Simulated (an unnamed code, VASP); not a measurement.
**MgSe in VASP and in the unnamed code**

```
CELL_PARAMETERS angstrom
0.00000 2.73627 2.73627
2.73627 0.00000 2.73627
2.73627 2.73627 0.00000
ATOMIC_POSITIONS crystal
Mg 0.00000 0.00000 0.00000
Se 0.50000 0.50000 0.50000
```

Alike in both runs: task single point; functional r2SCANh; k mesh 6 × 6 × 6; no spin polarisation.

|  | VASP | unnamed code |
| --- | --- | --- |
| version | VASP 6.6.1 | unnamed code |
| potentials or method | VASP PAW PBE potentials, release 64 (Mg, Se) | plane waves, PAW |
| plane-wave cutoff (eV) | 580 | 500 |
| occupations | gaussian, width 0.01 eV | fixed |
| valence electrons in the cell | 8 | 26 |

The unnamed code gave:

* gap on the k mesh at the Fermi level (eV): 3.00
* pressure (GPa): -0.3

What did VASP give for the same quantities?

gap on the k mesh at the Fermi level (eV): 2.97; pressure (GPa): -0.7.

VASP's potentials were made for PBE, not for r2SCANh. VASP's potentials hold 8 valence electrons a cell and the unnamed code's 26, so a difference there can come from the potentials and not from the codes. The unnamed code's warnings: stress exchange threshold loose, stress scf threshold loose.

Cost of the runs:

|  | VASP | unnamed code |
| --- | --- | --- |
| wall time | not given | 42 s |
| run on | 1 core | 2 threads |
| processor | virtual AMD Turin | AMD EPYC 7R13 (Zen 3) |
| GPUs | none | 1 NVIDIA H100 GPU |
| launch command | `mpirun -np 1 vasp_std > vasp.out` | not recorded |

Each time is that of a single run on a host shared with other jobs, which can slow it. A time includes anything else that the run computed. The unnamed code was a development build.
